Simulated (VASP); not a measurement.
TiSe2:

```
Se Ti
1.0
     3.48821    0.00000    0.00000
    -1.74411    3.02088    0.00000
     0.00000    0.00000    5.92285
Se Ti
2 1
Cartesian
  1.7441 1.0070 4.4113
  0.0000 2.0139 1.5115
  0.0000 0.0000 0.0000
```

Base run:

- Program: VASP 6.6.1
- Functional: SVWN5
- Potentials or basis: VASP PAW PBE potentials, release 64 (Se, Ti_sv)
- Cutoff: 500 eV
- k mesh: 9 × 9 × 5
- Occupations: fermi-dirac, width 0.05 eV
- Spin: no spin polarisation

Its results: band gap on the k mesh zero (bands 12 and 13 overlap by 0.65 eV); pressure -1.3 GPa; largest force 0.156 eV/Å.

**Question.** After a change of settings the same cell gave: band gap on the k mesh zero (bands 12 and 13 overlap by 0.64 eV); pressure 5.3 GPa; largest force 0.522 eV/Å. Which change was it?
A. functional from SVWN5 to PBE
B. functional from SVWN5 to BLYP
C. functional from SVWN5 to LDA; potentials or basis from VASP PAW PBE potentials, release 64 (Se, Ti_sv) to VASP PAW LDA potentials, release 64 (Se, Ti_sv)

**Answer.** A.

PBE binds less tightly than SVWN5, so the same cell stands under more pressure.

Caveats: the PAW data sets were made with another functional, which shifts forces and pressure a little (at least some runs); the cell stands under pressure (at least some runs); this functional lacks dispersion, which binds the layers, so the pressure and a relaxed spacing across them are unreliable (at least some runs).

Wall times with 3 atoms in the input: SVWN5 single point, 32 s; BLYP single point, 50 s; LDA single point, 95 s; PBE single point, 1.8 min. They ran on one MPI rank of AMD EPYC 9R45 (Zen 5) or Intel Xeon 8259CL. Launch command: `mpirun -np 1 vasp_std > vasp.out`. Each time covers all that its run computed. The hosts were shared, so the times are rough.
